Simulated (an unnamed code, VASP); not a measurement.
# BF in VASP and in the unnamed code

Contents of INCAR:

```
SYSTEM = BF
  PREC = Accurate
  ENCUT = 1350
  EDIFF = 1E-7
  ISMEAR = 0
  SIGMA = 0.1
  LREAL = .FALSE.
  LASPH = .TRUE.
  NELM = 120
  ALGO = Normal
  ISIF = 3
  LWAVE = .FALSE.
  LCHARG = .FALSE.
  GGA = PE
  IBRION = 2
  NSW = 90
  EDIFFG = -0.04
  GGA_COMPAT = .FALSE.
  NELMIN = 4
```

Contents of KPOINTS:

```
Automatic mesh
0
G
  6 4 6
  0 0 0
```

POSCAR

```
BF
1.0
    3.1139327533      0.0000000000      0.0000000000
    0.0000000000      4.5910425414      0.0000000000
   -1.0684463476      0.0000000000      2.5963913401
B F
2 2
Direct
    0.2500000000      0.5040548479      0.2459451521
    0.2500000000      0.4959451521      0.7459451521
    0.1250000000      0.1329283541      0.6610973806
    0.1250000000      0.8670716459      0.1610973806
```

Input for the unnamed code:

```yaml
crystal:
  lattice:
    - [3.1139327533, 0.0, 0.0]
    - [0.0, 4.5910425414, 0.0]
    - [-1.0684463476, 0.0, 2.5963913401]
  atoms:
    - { symbol: B, position: [0.25, 0.5040548479, 0.2459451521] }
    - { symbol: B, position: [0.25, 0.4959451521, 0.7459451521] }
    - { symbol: F, position: [0.125, 0.1329283541, 0.6610973806] }
    - { symbol: F, position: [0.125, 0.8670716459, 0.1610973806] }
basis:
  ecutwfc: 420
kpoints:
  mp_grid: { grid: [6, 4, 6] }
hamiltonian:
  xc: pbe
scf:
  occupations: { method: gaussian, width: 0.1 }
  lower_state_search: "off"
output:
  forces: true
  stress: true
  eigenvalues: true
relax:
  adjacent_minimum: "off"
  f_tol: 0.04
  max_steps: 70
  cell: { stress_tol: 0.4 }
```

Alike in both runs: task relaxation of cell and atoms; functional PBE; k mesh 6 × 4 × 6; occupations gaussian, width 0.1 eV; no spin polarisation.

|  | VASP | unnamed code |
| --- | --- | --- |
| version | VASP 6.6.1 | unnamed code |
| potentials or method | VASP PAW PBE potentials, release 64 (B_h, F_h) | scalar-relativistic, plane waves, PAW |
| plane-wave cutoff (eV) | 1350 | 420 |
| valence electrons in the cell | 20 | 20 |

|  | VASP | unnamed code | unnamed code less VASP |
| --- | --- | --- | --- |
| gap on the k mesh at the Fermi level, each at its own relaxed structure (eV) | none | none | - |
| relaxed volume (Å³/atom) | 10.90 | 11.65 | +0.749 |
| relaxed length of the cell vector where the two differ most in proportion (Å) | 6.143 | 6.588 | +0.4446 |

A gap of «none» marks a metal or a gap that the smearing closes. One of these differences is far larger than is usual between the two programs; its cause wasn't traced.

The k mesh is coarse, so the values compare programs but aren't converged. Noted on VASP's run: the volume moved by over 15 %.

How long it took:

- unnamed code: 140 s of wall time on 1 thread of an Arm Neoverse V1, started by `dft run input.yaml --threads 1 --pin off --max-ram 2560MiB --backend cpu --events-out ev --progress --plain --runs-dir out`.

Each time is that of a single run on a host shared with other jobs, which can slow it. The unnamed code's time covers its whole relaxation, of 31 steps. The unnamed code was a development build. These times show the scale of the cost.
